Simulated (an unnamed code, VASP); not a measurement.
**Two plane-wave programs on Li2SiN3**

Contents of INCAR:

```
  PREC = Accurate
  ENCUT = 600
  EDIFF = 1E-6
  ISMEAR = 0
  SIGMA = 0.1
  LREAL = F
  LASPH = T
  NELM = 80
  ALGO = Normal
  ISIF = 3
  LWAVE = F
  LCHARG = F
  GGA = PE
  IBRION = 2
  NSW = 100
  EDIFFG = -0.01
```

KPOINTS

```
Automatic mesh
0
Gamma
  12 12 12
```

Contents of POSCAR:

```
Li2SiN3
1.0
    2.3893331579      1.3794821419      2.5196283826
   -2.3893331579      1.3794821419      2.5196283826
    0.0000000000     -2.7589642838      2.5196283826
Li Si N
2 1 3
Direct
    0.6451988597      0.6451988597      0.6451988597
    0.3548011403      0.3548011403      0.3548011403
    0.0000000000      0.0000000000      0.0000000000
    0.0000000000      0.5000000000      0.0000000000
    0.5000000000      0.0000000000      0.0000000000
    0.0000000000      0.0000000000      0.5000000000
```

Input for the unnamed code:

```yaml
crystal:
  lattice:
    - [2.3893331579, 1.3794821419, 2.5196283826]
    - [-2.3893331579, 1.3794821419, 2.5196283826]
    - [0.0, -2.7589642838, 2.5196283826]
  atoms:
    - { symbol: Li, position: [0.6451988597, 0.6451988597, 0.6451988597] }
    - { symbol: Li, position: [0.3548011403, 0.3548011403, 0.3548011403] }
    - { symbol: Si, position: [0.0, 0.0, 0.0] }
    - { symbol: "N", position: [0.0, 0.5, 0.0] }
    - { symbol: "N", position: [0.5, 0.0, 0.0] }
    - { symbol: "N", position: [0.0, 0.0, 0.5] }
basis:
  ecutwfc: 420
kpoints:
  mp_grid: { grid: [12, 12, 12] }
hamiltonian:
  xc: pbe
scf:
  occupations: { method: gaussian, width: 0.1 }
output:
  forces: true
  stress: true
  eigenvalues: true
  write_density: true
  write_potential: true
  elf: true
  volumetric_format: npy
relax:
  adjacent_minimum: "off"
  f_tol: 0.01
  max_steps: 80
  cell: { stress_tol: 0.05 }
```

Change from the starting cell: species swapped into the Sm2GeRu3 type (R-3m, No. 166).

Alike in both runs: task relaxation of cell and atoms; functional PBE; k mesh 12 × 12 × 12; occupations gaussian, width 0.1 eV; no spin polarisation.

|  | VASP | unnamed code |
| --- | --- | --- |
| version | VASP 6.6.1 | unnamed code |
| potentials or method | VASP PAW PBE potentials, release 64 (Li_sv, Si, N) | scalar-relativistic, plane waves, PAW |
| plane-wave cutoff (eV) | 600 | 420 |
| valence electrons in the cell | 25 | 25 |

|  | VASP | unnamed code | unnamed code less VASP |
| --- | --- | --- | --- |
| gap on the k mesh at the Fermi level, each at its own relaxed structure (eV) | none | none | - |
| relaxed volume (Å³/atom) | 8.31 | 8.32 | +0.014 |
| relaxed length of the cell vector where the two differ most in proportion (Å) | 3.733 | 3.735 | +0.0020 |

A gap of «none» marks a metal or a gap that the smearing closes.

Noted on VASP's run: the cutoff is under 1.25 times that of the potentials, so the pressure is a little rough.

Run times:

|  | unnamed code | VASP |
| --- | --- | --- |
| wall time | 128 s | not given |
| run on | 1 thread | 1 core |
| processor | Intel Xeon at 2.5 GHz (Skylake/Cascade Lake) | Intel Xeon 8259CL |
| launch command | `dft run input.yaml --threads 1 --pin off --max-ram 2560MiB --backend cpu --events-out ev --progress --plain --runs-dir out` | `mpirun -np 1 vasp_std > vasp.out` |

Each run was timed once on a host shared with other jobs, which can slow it. The unnamed code's time covers its whole relaxation, of 5 steps. The unnamed code was a development build.
